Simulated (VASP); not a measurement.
# AlIn2As3 (I-4m2) in VASP: further runs

The runs below take AlIn2As3 through single point, with PBE.

Everything below comes from runs of VASP 6.6.1. Logs are shortened: lines on timing, memory, paths and dates and some standing lists are left out, and cuts for length are marked.

### Step 1. The cell of the first run

It takes space group I-4m2 (No. 119, tetragonal). Conventional cell: a = 4.210 Å, b = 4.210 Å, c = 17.912 Å, α = 90.00°, β = 90.00°, γ = 90.00°. Al (site symmetry -4m2) has 4 As at 2.49 Å within 3.3 Å. Within 3.3 Å of As (site symmetry 2mm) lie 2 Al at 2.49 Å and 2 In at 2.63 Å. Within 3.5 Å of As (site symmetry -4m2) lie 4 In at 2.62 Å. In (site symmetry 2mm) has 4 As at 2.62 to 2.63 Å within 3.5 Å.

### Step 2. Single point, PBE

The input, INCAR:

```
SYSTEM = AlIn2As3
PREC     = Accurate       ! precision mode
ENCUT    = 520            ! plane-wave cutoff, eV
EDIFF    = 1E-6           ! SCF threshold, eV
ISMEAR   = -1             ! smearing method
SIGMA    = 0.02           ! smearing width, eV
LREAL    = .False.        ! projectors in reciprocal space
LASPH    = .True.         ! aspherical terms in the spheres
NELM     = 100            ! most SCF steps
ALGO     = Normal         ! electronic algorithm
ISIF     = 2              ! what is computed and relaxed
LWAVE    = .False.        ! write WAVECAR
LCHARG   = .False.        ! write CHGCAR
GGA      = PE             ! functional
NBANDS   = 31             ! bands
```

The input, KPOINTS:

```
Automatic mesh
0
Gamma
  8 8 8
  0 0 0
```

The input, POSCAR:

```
AlIn2As3
1.0
   -2.1051513692      2.1051513692      8.9558972924
    2.1051513692     -2.1051513692      8.9558972924
    2.1051513692      2.1051513692     -8.9558972924
Al As In
1 3 2
Direct
    0.0000000000      0.0000000000      0.0000000000
    0.4258002758      0.9258002758      0.5000000000
    0.7500000000      0.2500000000      0.5000000000
    0.0741997242      0.5741997242      0.5000000000
    0.3374135546      0.3374135546      0.0000000000
    0.6625864454      0.6625864454      0.0000000000
```

Potentials or basis: VASP PAW PBE potentials, release 64 (Al, As, In_d).

Started as:

```bash
> cat potpaw_PBE.64/Al/POTCAR potpaw_PBE.64/As/POTCAR potpaw_PBE.64/In_d/POTCAR > POTCAR
> mpirun -np 1 vasp_std > vasp.out
```

OUTCAR:

```text
SYSTEM = AlIn2As3
   PREC = Accurate
   ENCUT = 520
   EDIFF = 1E-6
   ISMEAR = -1
   LREAL = .False.
   LASPH = .True.
   NELM = 100
   ISIF = 2
   GGA = PE

 ion  position               nearest neighbor table
   1  0.000  0.000  0.000-   4 2.49   2 2.49   4 2.49   2 2.49
   2  0.426  0.926  0.500-   1 2.49   1 2.49   5 2.63   5 2.63
   3  0.750  0.250  0.500-   5 2.62   6 2.62   5 2.62   6 2.62
   4  0.074  0.574  0.500-   1 2.49   1 2.49   6 2.63   6 2.63
   5  0.337  0.337  0.000-   3 2.62   3 2.62   2 2.63   2 2.63
   6  0.663  0.663  0.000-   3 2.62   3 2.62   4 2.63   4 2.63

  LATTYP: Found a body centered tetragonal cell.
 ALAT       =     4.2103027384
 C/A-ratio  =     4.2542771144

  Lattice vectors:

 A1 = (  -2.1051513692,   2.1051513692,   8.9558972924)
 A2 = (   2.1051513692,  -2.1051513692,   8.9558972924)
 A3 = (   2.1051513692,   2.1051513692,  -8.9558972924)

Analysis of symmetry for initial positions (statically):
=====================================================================
 Subroutine PRICEL returns:
 Original cell was already a primitive cell.

 Routine SETGRP: Setting up the symmetry group for a
 body centered tetragonal supercell.

 Subroutine GETGRP returns: Found  8 space group operations
 (whereof  8 operations were pure point group operations)
 out of a pool of 16 trial point group operations.

The static configuration has the point symmetry D_2d.

Analysis of symmetry for dynamics (positions and initial velocities):
=====================================================================
 Subroutine PRICEL returns:
 Original cell was already a primitive cell.

 Routine SETGRP: Setting up the symmetry group for a
 body centered tetragonal supercell.

 Subroutine GETGRP returns: Found  8 space group operations
 (whereof  8 operations were pure point group operations)
 out of a pool of 16 trial point group operations.

The dynamic configuration has the point symmetry D_2d.

 Subroutine INISYM returns: Found  8 space group operations
 (whereof  8 operations are pure point group operations),
 and found     1 'primitive' translations

----------------------------------------------------------------------------------------

                                     Primitive cell

  volume of cell :     158.7580

  direct lattice vectors                    reciprocal lattice vectors
    -2.105151369  2.105151369  8.955897292     0.000000000  0.237512612  0.055829135
     2.105151369 -2.105151369  8.955897292     0.237512612  0.000000000  0.055829135
     2.105151369  2.105151369 -8.955897292     0.237512612  0.237512612  0.000000000

  length of vectors
     9.437765672  9.437765672  9.437765672     0.243985928  0.243985928  0.335893557

  position of ions in fractional coordinates (direct lattice)
     0.000000000  0.000000000  0.000000000
     0.425800276  0.925800276  0.500000000
     0.750000000  0.250000000  0.500000000
     0.074199724  0.574199724  0.500000000
     0.337413555  0.337413555  0.000000000
     0.662586445  0.662586445  0.000000000

  ion indices of the primitive-cell ions
   primitive index   ion index
                 1           1
                 2           2
                 3           3
                 4           4
                 5           5
                 6           6

----------------------------------------------------------------------------------------

 KPOINTS: Automatic mesh

Automatic generation of k-mesh.
 Grid dimensions read from file:
 generate k-points for:    8    8    8

 Generating k-lattice:

  Cartesian coordinates                     Fractional coordinates (reciprocal lattice)
     0.000000000  0.029689076  0.006978642     0.125000000  0.000000000  0.000000000
     0.029689076  0.000000000  0.006978642     0.000000000  0.125000000  0.000000000
     0.029689076  0.029689076  0.000000000     0.000000000  0.000000000  0.125000000

  Length of vectors
     0.030498241  0.030498241  0.041986695

  Shift w.r.t. Gamma in fractional coordinates (k-lattice)
     0.000000000  0.000000000  0.000000000

 Subroutine IBZKPT returns following result:
 ===========================================

 Found     59 irreducible k-points:

 Following reciprocal coordinates:
            Coordinates               Weight
  0.000000  0.000000  0.000000      1.000000
  0.125000  0.000000  0.000000      8.000000
  0.250000  0.000000  0.000000      8.000000
  0.375000  0.000000 -0.000000      8.000000
  0.500000  0.000000  0.000000      4.000000
  0.125000  0.125000  0.000000      8.000000
[... 16 lines left out ...]
  0.250000  0.125000  0.125000     16.000000
  0.375000  0.125000  0.125000      8.000000
 [... further k-points ...]
   k-points           NKPTS =     59   k-points in BZ     NKDIM =     59   number of bands    NBANDS=     31
   number of dos      NEDOS =    301   number of ions     NIONS =      6
   total plane-waves  NPLWV = 343000
   dimension x,y,z NGX =    70 NGY =   70 NGZ =   70
   dimension x,y,z NGXF=   140 NGYF=  140 NGZF=  140
   ions per type =               1   3   2
   NGX,Y,Z   is equivalent  to a cutoff of  12.33, 12.33, 12.33 a.u.
   NGXF,Y,Z  is equivalent  to a cutoff of  24.66, 24.66, 24.66 a.u.
 SYSTEM =  AlIn2As3
   PREC   = accura    normal or accurate (medium, high low for compatibility)
   ISTART =      0    job   : 0-new  1-cont  2-samecut
   ICHARG =      2    charge: 1-file 2-atom 10-const
   ISPIN  =      1    spin polarized calculation?
   LNONCOLLINEAR =      F non collinear calculations
   LSORBIT =      F    spin-orbit coupling
   LASPH  =      T    aspherical Exc in radial PAW
   ENCUT  =  520.0 eV  38.22 Ry    6.18 a.u.  17.55 17.55 17.55*2*pi/ulx,y,z
   NELM   =    100;   NELMIN=  2; NELMDL= -5     # of ELM steps
   EDIFF  = 0.1E-05   stopping-criterion for ELM
   LREAL  =      F    real-space projection
[... 7 lines left out ...]
   TEBEG  =    0.0;   TEEND  =   0.0 temperature during run
   PSTRESS=    0.0 pullay stress
   NELECT =      44.0000    total number of electrons
   NUPDOWN=      -1.0000    fix difference up-down
   EMIN   =  10.00;   EMAX   =-10.00  energy-range for DOS
   EFERMI =   0.00;   METHOD = LEGACY
   ISMEAR =    -1;   SIGMA  =   0.02  broadening in eV -4-tet -1-fermi 0-gaus
   EFERMI_NEDOS =   21; number of points for ismear=-14 and -15
   IALGO  =     38    algorithm
   IMIX   =      4    mixing-type and parameters
     AMIX     =   0.40;   BMIX     =  1.00
     AMIX_MAG =   1.60;   BMIX_MAG =  1.00
  volume/ion in A,a.u.               =      26.46       178.56
  Fermi-wavevector in a.u.,A,eV,Ry     =   1.067367  2.017031 15.500743  1.139272
  Thomas-Fermi vector in A             =   2.202981
   LORBIT       =      0    0 simple, 1 ext, 2 COOP (PROOUT), +10 PAW based schemes
   GGA     = PE    functional components
   LHFCALC =     F    Hartree Fock is set to
   AEXX    =    0.0000 exact exchange contribution
   IVDW    =     0    specifies the selected vdW correction
   LEPSILON=     F    determine dielectric tensor
   LRPA    =     F    only Hartree local field effects (RPA)
 non-spin polarized calculation
  energy-cutoff  :      520.00
  volume of cell :      158.76
 maximum number of plane-waves:      4292
   NGX = 35   NGY = 35   NGZ = 35

 number of electron      44.0000008 magnetization

 Free energy of the ion-electron system (eV)
  ---------------------------------------------------
  ext. energy  EPLUGINS =         0.00000000
  ---------------------------------------------------
  free energy    TOTEN  =       -24.69602334 eV

  energy without entropy =      -24.69602222  energy(sigma->0) =      -24.69602278

 E-fermi :   4.3651     XC(G=0):  -9.0114

 val. band max:        4.2042416986   @ k =   0.0000   0.0000   0.0000
 cond. band min:       4.5076876131   @ k =   0.0000   0.0000   0.0000
 fundamental gap:      0.3034459145
 Fermi energy:         4.3651489643

 k-point     1 :       0.0000    0.0000    0.0000
  band No.  band energies     occupation
      1     -10.2129      2.00000
      2     -10.1279      2.00000
      3     -10.0511      2.00000
      4     -10.0511      2.00000
      5     -10.0131      2.00000
      6     -10.0131      2.00000
[... 23 lines left out ...]
     30       8.2108      0.00000
     31      11.3532      0.00000

 k-point     2 :       0.1250    0.0000    0.0000
  band No.  band energies     occupation
      1     -10.2084      2.00000
      2     -10.1234      2.00000
      3     -10.0627      2.00000
      4     -10.0497      2.00000
      5     -10.0215      2.00000
      6     -10.0145      2.00000
[... 23 lines left out ...]
     30       8.6047      0.00000
     31      10.2653      0.00000

 k-point     3 :       0.2500    0.0000    0.0000
  band No.  band energies     occupation
      1     -10.2001      2.00000
      2     -10.1184      2.00000
      3     -10.0853      2.00000
      4     -10.0458      2.00000
      5     -10.0375      2.00000
      6     -10.0183      2.00000
[... 23 lines left out ...]
     30       9.2673      0.00000
     31       9.8454      0.00000

 k-point     4 :       0.3750    0.0000   -0.0000
  band No.  band energies     occupation
      1     -10.1966      2.00000
      2     -10.1314      2.00000
      3     -10.0907      2.00000
      4     -10.0470      2.00000
      5     -10.0408      2.00000
      6     -10.0234      2.00000
[... 635 lines left out ...]
     30       9.6504      0.00000
     31      10.1914      0.00000

 k-point    23 :       0.2500    0.1250    0.1250
  band No.  band energies     occupation
      1     -10.2158      2.00000
      2     -10.1285      2.00000
      3     -10.1026      2.00000
      4     -10.0292      2.00000
      5     -10.0247      2.00000
      6     -10.0206      2.00000
[... 23 lines left out ...]
     30      10.1548      0.00000
     31      10.4142      0.00000

 k-point    24 :       0.3750    0.1250    0.1250
  band No.  band energies     occupation
      1     -10.2213      2.00000
      2     -10.1368      2.00000
      3     -10.1005      2.00000
      4     -10.0290      2.00000
      5     -10.0212      2.00000
      6     -10.0169      2.00000
[... 23 lines left out ...]
     30      10.2343      0.00000
     31      10.4773      0.00000

 [... further k-points ...]

------------------------ aborting loop because EDIFF is reached ----------------------------------------

  FORCE on cell =-STRESS in cart. coord.  units (eV):
  Direction    XX          YY          ZZ          XY          YZ          ZX
  --------------------------------------------------------------------------------------
  -------------------------------------------------------------------------------------
  Total        2.0449704      2.0449704      2.0389378      0.0000000      0.0000000     -0.0000000
  in kB       20.6377267     20.6377267     20.5768461      0.0000000      0.0000000     -0.0000000
  external PRESSURE =      20.6174332 kB  Pullay stress =       0.0000000 kB

 VOLUME and BASIS-vectors are now :
 -----------------------------------------------------------------------------
  energy-cutoff  :      520.00
  volume of cell :      158.76
      direct lattice vectors                 reciprocal lattice vectors
    -2.105151369  2.105151369  8.955897292     0.000000000  0.237512612  0.055829135
     2.105151369 -2.105151369  8.955897292     0.237512612  0.000000000  0.055829135
     2.105151369  2.105151369 -8.955897292     0.237512612  0.237512612  0.000000000

 POSITION                                       TOTAL-FORCE (eV/Angst)
 -----------------------------------------------------------------------------------
      0.00000      0.00000      0.00000        -0.000000      0.000000      0.000000
      2.10515      0.00000      7.62685         0.000000      0.000000      0.045402
     -0.00000      2.10515      4.47795        -0.000000      0.000000      0.000000
      2.10515      0.00000      1.32905         0.000000      0.000000     -0.045402
      0.00000      0.00000      6.04368         0.000000     -0.000000      0.006305
      0.00000      0.00000     11.86811         0.000000     -0.000000     -0.006305
 -----------------------------------------------------------------------------------
    total drift:                                0.000000     -0.000000      0.000000

  FREE ENERGIE OF THE ION-ELECTRON SYSTEM (eV)
  ---------------------------------------------------
  free  energy   TOTEN  =       -24.6960233380 eV

  energy  without entropy=      -24.6960222210  energy(sigma->0) =      -24.69602278
```

Run time: 12 min. Hardware: 1 thread of Intel Xeon Platinum 8488C (Sapphire Rapids), shared host; peak memory 0.84 GiB.

What came out:

```yaml
Free_energy: -24.6960 eV
Pressure: 2.1 GPa
Largest_force: 0.045 eV/Å
Band_gap_on_the_k_mesh: 0.30 eV
```

Forces on the atoms (eV/Å):
```
Al   0.000  0.000  0.000
As   0.000  0.000  0.045
As   0.000  0.000  0.000
As   0.000  0.000 -0.045
In   0.000  0.000  0.006
In   0.000  0.000 -0.006
```

Levels at points of the mesh, in eV from the valence-band top:
```
           k point  band 19  band 20  band 21  band 22  band 23  band 24  band 25  band 26
(0.00, 0.00, 0.00)    -1.63    -0.22     0.00     0.00     0.30     1.75     1.97     2.49
(0.50, 0.00, 0.00)    -1.51    -0.97    -0.82    -0.71     1.18     2.32     2.62     4.25
(0.50, 0.50, 0.00)    -2.72    -2.68    -2.25    -2.24     1.49     1.95     3.02     3.14
(0.50, 0.50, 0.50)    -0.96    -0.96    -0.64    -0.64     1.37     1.99     2.60     2.65
```

Caveat: semilocal functionals underestimate gaps, and a narrow one can read as zero; spin-orbit coupling is left out, which moves the levels of the heavy elements. A k mesh can miss the band edges.

### Step 3. Single point, PBE

This run uses another cell than the first one, of 27.36 Å³/atom.

The input, INCAR:

```
PREC = Accurate
ENCUT = 520
EDIFF = 1E-6
ISMEAR = -1
SIGMA = 0.02
LREAL = F
LASPH = T
NELM = 60
ALGO = Normal
ISIF = 2
LWAVE = F
LCHARG = F
GGA = PE
NBANDS = 31
```

The input, KPOINTS:

```
Automatic mesh
0
Gamma
  8 8 8
```

The input, POSCAR:

```
AlIn2As3
1.0
   -2.1292423626      2.1292423626      9.0538976401
    2.1292423626     -2.1292423626      9.0538976401
    2.1292423626      2.1292423626     -9.0538976401
Al As In
1 3 2
Direct
    0.0000000000      0.0000000000      0.0000000000
    0.4259992067      0.9259992067      0.5000000000
    0.7500000000      0.2500000000      0.5000000000
    0.0740007933      0.5740007933      0.5000000000
    0.3375244922      0.3375244922      0.0000000000
    0.6624755078      0.6624755078      0.0000000000
```

Potentials or basis: VASP PAW PBE potentials, release 64 (Al, As, In_d).

Started as:

```bash
> cat potpaw_PBE.64/Al/POTCAR potpaw_PBE.64/As/POTCAR potpaw_PBE.64/In_d/POTCAR > POTCAR
> mpirun -np 1 vasp_std > vasp.out
```

Wall time 13 min (1 thread of Intel Xeon Platinum 8488C (Sapphire Rapids), shared host); peak memory 0.86 GiB.

Results (log left out):

```
Free energy            : -24.7319 eV
Pressure               : 0.1 GPa
Largest force          : 0.004 eV/Å
Band gap on the k mesh : 0.11 eV
```

Forces on the atoms (eV/Å):
```
Al   0.000  0.000  0.000
As   0.000  0.000 -0.004
As   0.000  0.000  0.000
As   0.000  0.000  0.004
In   0.000  0.000 -0.001
In   0.000  0.000  0.001
```

Levels at points of the mesh, in eV from the valence-band top:
```csv
k point,band 19,band 20,band 21,band 22,band 23,band 24,band 25,band 26
"(0.00, 0.00, 0.00)",-1.55,-0.20,0.00,0.00,0.11,1.77,1.98,2.47
"(0.50, 0.00, 0.00)",-1.46,-0.92,-0.78,-0.67,1.09,2.23,2.50,4.23
"(0.50, 0.50, 0.00)",-2.59,-2.56,-2.15,-2.13,1.55,1.94,3.03,3.14
"(0.50, 0.50, 0.50)",-0.92,-0.92,-0.60,-0.60,1.39,1.97,2.44,2.52
```

Caveat: semilocal functionals underestimate gaps, and a narrow one can read as zero; spin-orbit coupling is left out, which moves the levels of the heavy elements.
